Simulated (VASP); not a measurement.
Input of a VASP 6.6.1 run:

Contents of POSCAR:

```
SrCl2
1.0
    0.0000000000      3.4976509436      3.4976509436
    3.4976509436      0.0000000000      3.4976509436
    3.4976509436      3.4976509436      0.0000000000
Sr Cl
1 2
Direct
    0.0000000000      0.0000000000      0.0000000000
    0.2500000000      0.2500000000      0.2500000000
    0.7500000000      0.7500000000      0.7500000000
```

File INCAR.step1:

```
ALGO = Normal ; EDIFF = 1E-5
ENCUT = 520 ; GGA = PE
ISIF = 2 ; ISMEAR = 0
LASPH = True ; LREAL = False
LWAVE = True ; NBANDS = 19
NELM = 80 ; PREC = Accurate
SIGMA = 0.01
```

The input INCAR.step2:

```
ALGO = Normal ; EDIFF = 1E-7
ENCUT = 520 ; GGA = PE
HFSCREEN = 0.2079 ; ISIF = 2
ISMEAR = 0 ; ISTART = 1
LASPH = True ; LCHARG = True
LELF = True ; LHFCALC = True
LREAL = False ; LVHAR = True
LWAVE = False ; NBANDS = 19
NELM = 80 ; PREC = Accurate
PRECFOCK = Normal ; SIGMA = 0.01
```

File KPOINTS:

```
k-points
0
Gamma
  4 4 4
```

Potentials or basis: VASP PAW PBE potentials, release 64 (Sr_sv, Cl).

Run with:

```bash
$ cat potpaw_PBE.64/Sr_sv/POTCAR potpaw_PBE.64/Cl/POTCAR > POTCAR
$ cp INCAR.step1 INCAR
$ mpirun -np 1 vasp_std > vasp.out
$ cp INCAR.step2 INCAR
$ mpirun -np 1 vasp_std > vasp.out
```

(1) Estimate the band gap on the k mesh.

(2) What does it give for the pressure?

Answers

(1) 6.58 eV (least direct gap 6.82 eV).

(2) 0.3 GPa.

Caveat: the PAW data sets were made with another functional, which shifts forces and pressure a little.

The HSE06 single point behind this (3 atoms in its input) took 25 min of wall time on one MPI rank of Intel Xeon Platinum 8375C (Ice Lake). The host was shared with other jobs.
